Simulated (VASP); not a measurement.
Input of a VASP 6.6.1 run:

The input INCAR:

```
ALGO = Normal ; EDIFF = 1E-8
ENCUT = 520 ; GGA = CA
IBRION = 8 ; ISIF = 2
ISMEAR = 0 ; LASPH = T
LCHARG = T ; LREAL = F
LWAVE = F ; NBANDS = 21
NELM = 80 ; NSW = 1
PREC = Accurate ; SIGMA = 0.1
```

File KPOINTS:

```
k-points
0
Gamma
  14 14 14
```

The input POSCAR:

```
Ge
1.0
   -2.5744900000      2.5744900000      1.3974130000
    2.5744900000     -2.5744900000      1.3974130000
    2.5744900000      2.5744900000     -1.3974130000
Ge
2
Direct
    0.2500000000      0.7500000000      0.5000000000
    0.5000000000      0.5000000000      0.0000000000
```

Potentials or basis: VASP PAW LDA potentials, release 64 (Ge_d).

The run is started by

```bash
$ cat potpaw_LDA.64/Ge_d/POTCAR > POTCAR
$ mpirun -np 1 vasp_std > vasp.out
```

**Question.** Predict the highest phonon frequency at Γ.

**Answer.** 161 cm⁻¹.

Phonon frequencies in cm⁻¹ (negative: imaginary):
```csv
q point,frequencies
"(0.000, 0.000, 0.000)",0 0 0 68 161 161
```

Caveat: the cell stands under pressure or tension, which shifts response properties.

The LDA phonon run behind this took 40 min of wall time on one MPI rank of AMD EPYC (Zen 3). The host was shared with other jobs.
